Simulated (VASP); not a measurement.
Wanted: the native input for a VASP 6.6.1 run.

```
Task                   : single point
Functional             : PBE
Potentials or basis    : VASP PAW PBE potentials, release 64 (Er_3, Se), 4f in core
Cutoff                 : 500 eV
k mesh                 : 4 × 4 × 4
Occupations            : gaussian, width 0.1 eV
Spin                   : no spin polarisation
Dipole correction      : no
Further INCAR settings : ALGO = Normal; EDIFF = 1e-06; NBANDS = 43
```

The structure of Er3Se lies in POSCAR:

```
Er3Se
1.0
    6.1305741400      0.0000000000      0.0000000000
    0.0000000000      6.1305741400      0.0000000000
    0.0000000000      0.0000000000      6.1305741400
Er Se
6 2
Direct
    0.2500000000      0.0000000000      0.5000000000
    0.5000000000      0.7500000000      0.0000000000
    0.7500000000      0.0000000000      0.5000000000
    0.5000000000      0.2500000000      0.0000000000
    0.0000000000      0.5000000000      0.7500000000
    0.0000000000      0.5000000000      0.2500000000
    0.0000000000      0.0000000000      0.0000000000
    0.5000000000      0.5000000000      0.5000000000
```

The cell was generated, and may not be a known phase.

One way to write it, as run:

INCAR

```
SYSTEM = Er3Se
  PREC = Accurate
  ENCUT = 500
  EDIFF = 1E-6
  ISMEAR = 0
  SIGMA = 0.1
  LREAL = .FALSE.
  LASPH = .TRUE.
  NELM = 200
  ALGO = Normal
  ISIF = 2
  LWAVE = .FALSE.
  LCHARG = .FALSE.
  GGA = PE
  NBANDS = 43
  GGA_COMPAT = .FALSE.
  LMAXMIX = 6
```

KPOINTS

```
Automatic mesh
0
G
  4 4 4
  0 0 0
```

Potentials or basis: VASP PAW PBE potentials, release 64 (Er_3, Se), 4f in core.

The run is started by

```console
$ cat potpaw_PBE.64/Er_3/POTCAR potpaw_PBE.64/Se/POTCAR > POTCAR
$ mpirun -np 1 vasp_std > vasp.out
```

It gave:

```
Pressure               : -3.1 GPa
Band gap on the k mesh : zero (bands 33 and 34 overlap by 1.09 eV)
```

Caveat: the cell stands under tension; spin-orbit coupling is left out, which moves the levels of the heavy elements; the 4f electrons are frozen in the core, so they carry no moment and show no levels; the run has no spin polarisation.

Wall time 2.7 min on 1 thread of Intel(R) Xeon(R) Platinum 8375C CPU @ 2.90GHz (Ice Lake), on a shared host, peak memory 0.35 GiB.
